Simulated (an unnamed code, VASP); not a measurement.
## Two plane-wave programs on ZrF

Contents of INCAR:

```
PREC = Accurate
ENCUT = 520
EDIFF = 1E-6
ISMEAR = 0
SIGMA = 0.1
LREAL = F
LASPH = T
NELM = 80
ALGO = Normal
ISIF = 2
LWAVE = F
LCHARG = F
GGA = PE
NBANDS = 16
```

The input KPOINTS:

```
regular mesh
0
Gamma
  6 6 6
```

The input POSCAR:

```
ZrF
1.0
    3.2318287900      0.0000000000      0.0000000000
    0.0000000000      3.2318287900      0.0000000000
    0.0000000000      0.0000000000      3.2318287900
Zr F
1 1
Direct
    0.5000000000      0.5000000000      0.5000000000
    0.0000000000      0.0000000000      0.0000000000
```

Input for the unnamed code:

```yaml
crystal:
  lattice:
    - [3.23182879, 0.0, 0.0]
    - [0.0, 3.23182879, 0.0]
    - [0.0, 0.0, 3.23182879]
  atoms:
    - { symbol: Zr, position: [0.5, 0.5, 0.5] }
    - { symbol: F, position: [0.0, 0.0, 0.0] }
basis:
  ecutwfc: 420
kpoints:
  mp_grid: { grid: [6, 6, 6] }
hamiltonian:
  xc: pbe
scf:
  occupations: { method: gaussian, width: 0.1 }
  lower_state_search: "off"
output:
  forces: true
  stress: true
  eigenvalues: true
```

Alike in both runs: task single point; functional PBE; k mesh 6 × 6 × 6; occupations gaussian, width 0.1 eV; no spin polarisation.

|  | VASP | unnamed code |
| --- | --- | --- |
| version | VASP 6.6.1 | unnamed code |
| potentials or method | VASP PAW PBE potentials, release 64 (Zr_sv, F) | scalar-relativistic, plane waves, PAW |
| plane-wave cutoff (eV) | 520 | 420 |
| valence electrons in the cell | 19 | 19 |

```tsv
	VASP	unnamed code	unnamed code less VASP
gap on the k mesh at the Fermi level (eV)	none	none	-
pressure (GPa)	-7.9	-7.7	+0.13
```

A gap of «none» marks a metal or a gap that the smearing closes. With one functional, cell and mesh, what is left measures potentials, basis and numerics.

How long it took:

- unnamed code: 1.1 s of wall time on 1 thread of an Intel Xeon Platinum 8259CL (Skylake/Cascade Lake), started by `dft run input.yaml --threads 1 --pin off --max-ram 2560MiB --backend cpu --events-out ev --progress --plain --runs-dir out`.

Each time is that of a single run on a host shared with other jobs, which can slow it. A run may also have computed things that aren't shown. The unnamed code was a development build. These times show the scale of the cost.
